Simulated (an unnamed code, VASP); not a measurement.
## BiTe: VASP beside the unnamed code

File INCAR:

```
SYSTEM = BiTe
ALGO     = Normal         ! electronic algorithm
EDIFF    = 1E-6           ! SCF threshold, eV
ENCUT    = 520            ! plane-wave cutoff, eV
GGA      = PE             ! functional
ISIF     = 2              ! what is computed and relaxed
ISMEAR   = 0              ! smearing method
LASPH    = .True.         ! aspherical terms in the spheres
LCHARG   = .False.        ! write CHGCAR
LREAL    = .False.        ! projectors in reciprocal space
LWAVE    = .False.        ! write WAVECAR
NBANDS   = 18             ! bands
NELM     = 80             ! most SCF steps
PREC     = Accurate       ! precision mode
SIGMA    = 0.15           ! smearing width, eV
```

File KPOINTS:

```
k-points
0
Gamma
  12 12 12
  0 0 0
```

Contents of POSCAR:

```
BiTe
1.0
    2.4310010027      1.3987509848      3.3233487239
   -2.4144145429      1.3987509848      3.3112351851
    0.0082932299     -2.7975019696      3.3172919545
Bi Te
1 1
Direct
    0.5000000000      0.5000000000      0.5000000000
    0.0000000000      0.0000000000      0.0000000000
```

Input for the unnamed code:

```yaml
crystal:
  lattice:
    - [2.4310010027, 1.3987509848, 3.3233487239]
    - [-2.4144145429, 1.3987509848, 3.3112351851]
    - [0.0082932299, -2.7975019696, 3.3172919545]
  atoms:
    - { symbol: Bi, position: [0.5, 0.5, 0.5] }
    - { symbol: Te, position: [0.0, 0.0, 0.0] }
basis:
  ecutwfc: 420
kpoints:
  mp_grid: { grid: [12, 12, 12] }
hamiltonian:
  xc: pbe
scf:
  occupations: { method: gaussian, width: 0.15 }
output:
  forces: true
  stress: true
  eigenvalues: true
```

Change from the starting cell: strain +0.0050 x Voigt [0, 0, 0, 0, 1, 0], atoms carried along.

Alike in both runs: task single point; functional PBE; k mesh 12 × 12 × 12; occupations gaussian, width 0.15 eV; no spin polarisation.

|  | VASP | unnamed code |
| --- | --- | --- |
| version | VASP 6.6.1 | unnamed code |
| potentials or method | VASP PAW PBE potentials, release 64 (Bi_d, Te) | scalar-relativistic, plane waves, PAW |
| plane-wave cutoff (eV) | 520 | 420 |
| valence electrons in the cell | 21 | 31 |

```csv
,VASP,unnamed code,unnamed code less VASP
gap on the k mesh at the Fermi level (eV),none,none,-
pressure (GPa),-0.1,0.0,+0.06
"traceless stress, the component that is largest in VASP (GPa)",-0.13,-0.13,0.000
```

A gap of «none» marks a metal or a gap that the smearing closes. VASP's potentials hold 21 valence electrons a cell and the unnamed code's 31, so a difference there can come from the potentials and not from the codes.

Spin-orbit coupling is off throughout.

Cost of the runs:

|  | VASP | unnamed code |
| --- | --- | --- |
| wall time | not given | 53 s |
| run on | 1 core | 1 thread |
| processor | AMD EPYC 9R45 (Zen 5) | Arm Neoverse V2 |
| launch command | `mpirun -np 1 vasp_std > vasp.out` | `dft run input.yaml --threads 1 --pin off --max-ram 2560MiB --backend cpu --events-out ev --progress --plain --runs-dir out` |

Each run was timed once on a host shared with other jobs, which can slow it. A time includes anything else that the run computed. The unnamed code was a development build. These times show the scale of the cost.
